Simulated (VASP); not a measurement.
# In: single point with PBE

In, a slab with vacuum:

```
CELL_PARAMETERS angstrom
3.33927 0.00000 0.00000
-1.66964 2.89190 0.00000
0.00000 0.00000 23.20746
ATOMIC_POSITIONS crystal
In 0.66667 0.33333 0.31697
In 0.33333 0.66667 0.43942
In 0.66667 0.33333 0.56058
In 0.33333 0.66667 0.68303
```

```yaml
Program: VASP 6.6.1
Task: single point
Functional: PBE
Potentials_or_basis: VASP PAW PBE potentials, release 64 (In_d)
Cutoff: 400 eV
k_mesh: 9 × 9 × 1
Occupations: fermi-dirac, width 0.05 eV
Spin: no spin polarisation
Dipole_correction: no
Further_INCAR_settings: ALGO = Normal; EDIFF = 1e-06; NBANDS = 34; NELMDL = -8
```

```
Largest force          : 0.006 eV/Å
Band gap on the k mesh : zero (bands 26 and 27 overlap by 1.97 eV)
```

Forces in eV/Å, atoms in the order of the input:
```
In   0.000  0.000 -0.006
In   0.000  0.000 -0.001
In   0.000  0.000  0.001
In   0.000  0.000  0.006
```

Levels at points of the mesh, in eV from the Fermi level:
```
           k point  band 23  band 24  band 25  band 26  band 27  band 28  band 29  band 30
(0.00, 0.00, 0.00)    -7.18    -5.66    -2.58    -0.44     1.89     3.39     3.61     5.24
```

Run time: 2 min on 1 thread of Intel Xeon 8481C, on a shared host, peak memory 0.3 GiB.

Caveat: there is no dipole correction, which matters where the two faces differ; spin-orbit coupling is left out, which moves the levels of the heavy elements.
